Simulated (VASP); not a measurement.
# TaBPS2 (an interface model) in VASP: single point with PBE+D3(BJ)

Aim: the single point of TaBPS2 (an interface model) with PBE+D3(BJ).

All numbers are computed with VASP 6.6.1; they aren't measurements. Logs are shortened: lines on timing, memory, paths and dates and some standing lists are left out, and cuts for length are marked.

## (1) The cell of the first run

The cell holds layers of an interface, 5 atoms: a = 3.259 Å, b = 3.259 Å, c = 21.320 Å, α = 90.00°, β = 90.00°, γ = 120.00°.

## (2) Single point, PBE+D3(BJ)

Input file INCAR:

```
  PREC = Accurate
  ENCUT = 420
  EDIFF = 1E-6
  ISMEAR = 0
  SIGMA = 0.04
  LREAL = False
  LASPH = True
  NELM = 120
  ALGO = Normal
  ISIF = 2
  LWAVE = False
  LCHARG = False
  LDIPOL = True
  IDIPOL = 3
  DIPOL = 0.5 0.5 0.514
  GGA = PE
  IVDW = 12
  NBANDS = 24
  GGA_COMPAT = False
  NELMDL = -8
```

Input file KPOINTS:

```
regular mesh
0
Gamma
  12 12 1
```

Input file POSCAR:

```
TaBPS2
1.0
    3.2586927258      0.0000000000      0.0000000000
   -1.6293463629      2.8221106837      0.0000000000
    0.0000000000      0.0000000000     21.3200000000
S Ta B P
2 1 1 1
Direct
    0.6666666667      0.3333333333      0.3512009880
    0.6666666667      0.3333333333      0.4997017818
    0.3333333333      0.6666666667      0.4255488935
    0.0000000000      0.0000000000      0.6476147334
    0.3333333333      0.6666666667      0.6472281624
```

Potentials or basis: VASP PAW PBE potentials, release 64 (S, Ta_pv, B, P).

The run is started by

```console
$ cat potpaw_PBE.64/S/POTCAR potpaw_PBE.64/Ta_pv/POTCAR potpaw_PBE.64/B/POTCAR potpaw_PBE.64/P/POTCAR > POTCAR
$ mpirun -np 1 vasp_std > vasp.out
```

OUTCAR:

```text
PREC = Accurate
   ENCUT = 420
   EDIFF = 1E-6
   ISMEAR = 0
   LREAL = False
   LASPH = True
   NELM = 120
   ISIF = 2
   GGA = PE
   IVDW = 12
   NELMDL = -8
 IVDW          = 12

 ion  position               nearest neighbor table
   1  0.667  0.333  0.351-   3 2.46   3 2.46   3 2.46
   2  0.667  0.333  0.500-   3 2.46   3 2.46   3 2.46
   3  0.333  0.667  0.426-   2 2.46   2 2.46   2 2.46   1 2.46   1 2.46   1 2.46
   4  0.000  0.000  0.648-   5 1.88   5 1.88   5 1.88
   5  0.333  0.667  0.647-   4 1.88   4 1.88   4 1.88

  LATTYP: Found a hexagonal cell.
 ALAT       =     3.2586927258
 C/A-ratio  =     6.5425008720

  Lattice vectors:

 A1 = (   3.2586927258,   0.0000000000,   0.0000000000)
 A2 = (  -1.6293463629,   2.8221106837,   0.0000000000)
 A3 = (   0.0000000000,   0.0000000000,  21.3200000000)

Analysis of symmetry for initial positions (statically):
=====================================================================
 Subroutine PRICEL returns:
 Original cell was already a primitive cell.

 Routine SETGRP: Setting up the symmetry group for a
 hexagonal supercell.

 Subroutine GETGRP returns: Found  6 space group operations
 (whereof  6 operations were pure point group operations)
 out of a pool of 24 trial point group operations.

The static configuration has the point symmetry C_3v.

Analysis of symmetry for dynamics (positions and initial velocities):
=====================================================================
 Subroutine PRICEL returns:
 Original cell was already a primitive cell.

 Routine SETGRP: Setting up the symmetry group for a
 hexagonal supercell.

 Subroutine GETGRP returns: Found  6 space group operations
 (whereof  6 operations were pure point group operations)
 out of a pool of 24 trial point group operations.

The dynamic configuration has the point symmetry C_3v.

 Subroutine INISYM returns: Found  6 space group operations
 (whereof  6 operations are pure point group operations),
 and found     1 'primitive' translations

----------------------------------------------------------------------------------------

                                     Primitive cell

  volume of cell :     196.0671

  direct lattice vectors                    reciprocal lattice vectors
     3.258692726  0.000000000  0.000000000     0.306871523  0.177172356  0.000000000
    -1.629346363  2.822110684  0.000000000     0.000000000  0.354344713  0.000000000
     0.000000000  0.000000000 21.320000000     0.000000000  0.000000000  0.046904315

  length of vectors
     3.258692726  3.258692726 21.320000000     0.354344713  0.354344713  0.046904315

  position of ions in fractional coordinates (direct lattice)
     0.666666667  0.333333333  0.351200988
     0.666666667  0.333333333  0.499701782
     0.333333333  0.666666667  0.425548894
     0.000000000  0.000000000  0.647614733
     0.333333333  0.666666667  0.647228162

  ion indices of the primitive-cell ions
   primitive index   ion index
                 1           1
                 2           2
                 3           3
                 4           4
                 5           5

----------------------------------------------------------------------------------------

 KPOINTS: regular mesh

Automatic generation of k-mesh.
 Grid dimensions read from file:
 generate k-points for:   12   12    1

 Generating k-lattice:

  Cartesian coordinates                     Fractional coordinates (reciprocal lattice)
     0.025572627  0.014764363  0.000000000     0.083333333  0.000000000  0.000000000
     0.000000000  0.029528726  0.000000000     0.000000000  0.083333333  0.000000000
     0.000000000  0.000000000  0.046904315     0.000000000  0.000000000  1.000000000

  Length of vectors
     0.029528726  0.029528726  0.046904315

  Shift w.r.t. Gamma in fractional coordinates (k-lattice)
     0.000000000  0.000000000  0.000000000

 Subroutine IBZKPT returns following result:
 ===========================================

 Found     19 irreducible k-points:

 Following reciprocal coordinates:
            Coordinates               Weight
  0.000000  0.000000  0.000000      1.000000
  0.083333  0.000000  0.000000      6.000000
  0.166667 -0.000000  0.000000      6.000000
  0.250000  0.000000  0.000000      6.000000
  0.333333  0.000000  0.000000      6.000000
  0.416667  0.000000  0.000000      6.000000
[... 11 lines left out ...]
  0.333333  0.250000  0.000000     12.000000
  0.333333  0.333333  0.000000      2.000000
   k-points           NKPTS =     19   k-points in BZ     NKDIM =     19   number of bands    NBANDS=     24
   number of dos      NEDOS =    301   number of ions     NIONS =      5
   total plane-waves  NPLWV =  82944
   dimension x,y,z NGX =    24 NGY =   24 NGZ =  144
   dimension x,y,z NGXF=    48 NGYF=   48 NGZF=  288
   ions per type =               2   1   1   1
   NGX,Y,Z   is equivalent  to a cutoff of  12.24, 12.24, 11.23 a.u.
   NGXF,Y,Z  is equivalent  to a cutoff of  24.49, 24.49, 22.46 a.u.
 SYSTEM =  unknown system
   PREC   = accura    normal or accurate (medium, high low for compatibility)
   ISTART =      0    job   : 0-new  1-cont  2-samecut
   ICHARG =      2    charge: 1-file 2-atom 10-const
   ISPIN  =      1    spin polarized calculation?
   LNONCOLLINEAR =      F non collinear calculations
   LSORBIT =      F    spin-orbit coupling
   LASPH  =      T    aspherical Exc in radial PAW
   ENCUT  =  420.0 eV  30.87 Ry    5.56 a.u.   5.45  5.45 35.63*2*pi/ulx,y,z
   NELM   =    120;   NELMIN=  2; NELMDL= -8     # of ELM steps
   EDIFF  = 0.1E-05   stopping-criterion for ELM
   LREAL  =      F    real-space projection
   EDIFFG = 0.1E-04   stopping-criterion for IOM
   NSW    =      0    number of steps for IOM
   IBRION =     -1    ionic relax: 0-MD 1-quasi-New 2-CG
   NFREE  =      0    steps in history (QN), initial steepest desc. (CG)
   ISIF   =      2    stress and relaxation
   ISYM   =      2    0-nonsym 1-usesym 2-fastsym
   POTIM  = 0.5000    time-step for ionic-motion
   TEBEG  =    0.0;   TEEND  =   0.0 temperature during run
   PSTRESS=    0.0 pullay stress
   NELECT =      31.0000    total number of electrons
   NUPDOWN=      -1.0000    fix difference up-down
   EMIN   =  10.00;   EMAX   =-10.00  energy-range for DOS
   EFERMI =   0.00;   METHOD = LEGACY
   ISMEAR =     0;   SIGMA  =   0.04  broadening in eV -4-tet -1-fermi 0-gaus
   EFERMI_NEDOS =   21; number of points for ismear=-14 and -15
   IALGO  =     38    algorithm
   IMIX   =      4    mixing-type and parameters
     AMIX     =   0.40;   BMIX     =  1.00
     AMIX_MAG =   1.60;   BMIX_MAG =  1.00
  volume/ion in A,a.u.               =      39.21       264.63
  Fermi-wavevector in a.u.,A,eV,Ry     =   0.885239  1.672859 10.662178  0.783648
  Thomas-Fermi vector in A             =   2.006246
   LORBIT       =      0    0 simple, 1 ext, 2 COOP (PROOUT), +10 PAW based schemes
   GGA     = PE    functional components
   LHFCALC =     F    Hartree Fock is set to
   AEXX    =    0.0000 exact exchange contribution
   IVDW    =    12    specifies the selected vdW correction
   LEPSILON=     F    determine dielectric tensor
   LRPA    =     F    only Hartree local field effects (RPA)
 non-spin polarized calculation
 Gauss-broadening in eV      SIGMA  =   0.04
  energy-cutoff  :      420.00
  volume of cell :      196.07
 maximum number of plane-waves:      3899
 NGX is ok and might be reduce to    24
   NGX = 11   NGY = 11   NGZ = 71

 dipolmoment           0.000000      0.000000      0.103187 electrons x Angstroem

 number of electron      30.9999998 magnetization

 dipolmoment           0.000000      0.000000     -0.033827 electrons x Angstroem

 Free energy of the ion-electron system (eV)
  ---------------------------------------------------
  ext. energy  EPLUGINS =         0.00000000
  ---------------------------------------------------
  free energy    TOTEN  =       -35.27572064 eV

  energy without entropy =      -35.27462987  energy(sigma->0) =      -35.27517525

 E-fermi :  -1.0207     XC(G=0):  -5.0388

 val. band max:       -1.0481887628   @ k =   0.2500   0.0000   0.0000
 cond. band min:      -0.9934423426   @ k =   0.3333   0.3333   0.0000
 fundamental gap:      0.0547464202
 Fermi energy:        -1.0206576931

 k-point     1 :       0.0000    0.0000    0.0000
  band No.  band energies     occupation
      1     -35.3842      2.00000
      2     -35.2218      2.00000
      3     -35.2218      2.00000
      4     -15.2025      2.00000
      5     -14.4609      2.00000
      6     -13.6106      2.00000
[... 16 lines left out ...]
     23       3.5696      0.00000
     24       4.0975      0.00000

 k-point     2 :       0.0833    0.0000    0.0000
  band No.  band energies     occupation
      1     -35.3792      2.00000
      2     -35.2478      2.00000
      3     -35.2277      2.00000
      4     -15.0957      2.00000
      5     -14.3600      2.00000
      6     -13.5742      2.00000
[... 16 lines left out ...]
     23       3.9795      0.00000
     24       4.4945      0.00000

 k-point     3 :       0.1667   -0.0000    0.0000
  band No.  band energies     occupation
      1     -35.3658      2.00000
      2     -35.3181      2.00000
      3     -35.2438      2.00000
      4     -14.7928      2.00000
      5     -14.0624      2.00000
      6     -13.4693      2.00000
[... 16 lines left out ...]
     23       4.9959      0.00000
     24       5.0796      0.00000

 k-point     4 :       0.2500    0.0000    0.0000
  band No.  band energies     occupation
      1     -35.4127      2.00000
      2     -35.3473      2.00000
      3     -35.2657      2.00000
      4     -14.3463      2.00000
      5     -13.5979      2.00000
      6     -13.2974      2.00000
[... 16 lines left out ...]
     23       4.6256      0.00000
     24       5.5901      0.00000

 k-point     5 :       0.3333    0.0000    0.0000
  band No.  band energies     occupation
      1     -35.5055      2.00000
      2     -35.3288      2.00000
      3     -35.2875      2.00000
      4     -13.8479      2.00000
      5     -13.2232      2.00000
      6     -12.8651      2.00000
[... 16 lines left out ...]
     23       5.3885      0.00000
     24       5.9824      0.00000

 k-point     6 :       0.4167    0.0000    0.0000
  band No.  band energies     occupation
      1     -35.5724      2.00000
      2     -35.3152      2.00000
      3     -35.3034      2.00000
      4     -13.4373      2.00000
      5     -13.0708      2.00000
      6     -12.1816      2.00000
[... 16 lines left out ...]
     23       5.1741      0.00000
     24       6.3303      0.00000
[... 244 lines left out ...]
 k-point    16 :       0.4167    0.1667    0.0000
  band No.  band energies     occupation
      1     -35.5662      2.00000
      2     -35.3681      2.00000
      3     -35.3059      2.00000
      4     -13.1528      2.00000
      5     -12.9482      2.00000
      6     -11.5581      2.00000
[... 16 lines left out ...]
     23       5.1426      0.00000
     24       6.5021      0.00000

 k-point    17 :       0.2500    0.2500    0.0000
  band No.  band energies     occupation
      1     -35.5280      2.00000
      2     -35.3808      2.00000
      3     -35.3103      2.00000
      4     -13.2982      2.00000
      5     -12.9979      2.00000
      6     -11.9730      2.00000
[... 16 lines left out ...]
     23       5.9220      0.00000
     24       6.2257      0.00000

 k-point    18 :       0.3333    0.2500    0.0000
  band No.  band energies     occupation
      1     -35.5325      2.00000
      2     -35.4183      2.00000
      3     -35.3034      2.00000
      4     -13.0832      2.00000
      5     -12.9065      2.00000
      6     -11.4221      2.00000
[... 16 lines left out ...]
     23       5.7607      0.00000
     24       6.1206      0.00000

 k-point    19 :       0.3333    0.3333    0.0000
  band No.  band energies     occupation
      1     -35.5038      2.00000
      2     -35.4627      2.00000
      3     -35.3010      2.00000
      4     -13.0090      2.00000
      5     -12.8653      2.00000
      6     -11.1877      2.00000
[... 16 lines left out ...]
     23       5.9984      0.00000
     24       6.5285      0.00000

------------------------ aborting loop because EDIFF is reached ----------------------------------------

 vacuum level on the upper side and lower side of the slab       (xc-potential included)        -0.508         0.119

 Edisp (eV)   -1.41981

 E8    (eV) :    -0.6047

  FORCE on cell =-STRESS in cart. coord.  units (eV):
  Direction    XX          YY          ZZ          XY          YZ          ZX
  --------------------------------------------------------------------------------------
  -------------------------------------------------------------------------------------
  Total      -0.38927    -0.38927    -0.01712    -0.00000     0.00000     0.00000
  in kB      -3.18095    -3.18095    -0.13993    -0.00000     0.00000     0.00000
  external pressure =       -2.17 kB  Pullay stress =        0.00 kB

 VOLUME and BASIS-vectors are now :
 -----------------------------------------------------------------------------
  energy-cutoff  :      420.00
  volume of cell :      196.07
      direct lattice vectors                 reciprocal lattice vectors
     3.258692726  0.000000000  0.000000000     0.306871523  0.177172356  0.000000000
    -1.629346363  2.822110684  0.000000000     0.000000000  0.354344713  0.000000000
     0.000000000  0.000000000 21.320000000     0.000000000  0.000000000  0.046904315

 POSITION                                       TOTAL-FORCE (eV/Angst)
 -----------------------------------------------------------------------------------
      1.62935      0.94070      7.48761         0.000000      0.000000     -0.008501
      1.62935      0.94070     10.65364        -0.000000      0.000000      0.003103
     -0.00000      1.88141      9.07270        -0.000000     -0.000000      0.004770
      0.00000      0.00000     13.80715        -0.000000      0.000000      0.001176
     -0.00000      1.88141     13.79890        -0.000000      0.000000     -0.000549
 -----------------------------------------------------------------------------------
    total drift:                               -0.000000      0.000000     -0.000024

  FREE ENERGIE OF THE ION-ELECTRON SYSTEM (eV)
  ---------------------------------------------------
  free  energy   TOTEN  =       -36.6955310851 eV

  energy  without entropy=      -36.6944403089  energy(sigma->0) =      -36.69498570

 vacuum level on the upper side and lower side of the slab         4.050         4.696
```

Wall time 4.2 min (1 thread of Intel Xeon 8481C, shared host); peak memory 0.32 GiB.

What came out:

* Free energy: -36.6955 eV
* Largest force: 0.009 eV/Å
* Band gap on the k mesh: zero (an odd number of electrons rules out a gap without spin polarisation)
* Dispersion energy per atom: -0.284 eV

Forces in eV/Å, atoms in the order of the input:
```
S    0.000  0.000 -0.009
S    0.000  0.000  0.003
Ta   0.000  0.000  0.005
B    0.000  0.000  0.001
P    0.000  0.000 -0.001
```

Levels at points of the mesh, in eV from the Fermi level:
```csv
k point,band 11,band 12,band 13,band 14,band 15,band 16,band 17,band 18,band 19,band 20
"(0.00, 0.00, 0.00)",-1.64,-1.64,-1.51,-1.08,-1.08,0.94,3.45,3.45,3.50,3.50
"(0.50, 0.00, 0.00)",-3.56,-2.81,-1.80,-1.05,-0.98,-0.30,1.67,2.75,4.03,4.35
```

Caveat: spin-orbit coupling is left out, which moves the levels of the heavy elements; an odd number of electrons without spin polarisation forces a metal; a magnetic or distorted state may lie lower.

The gap in the log of VASP goes by the Fermi energy; the results here count the filled bands.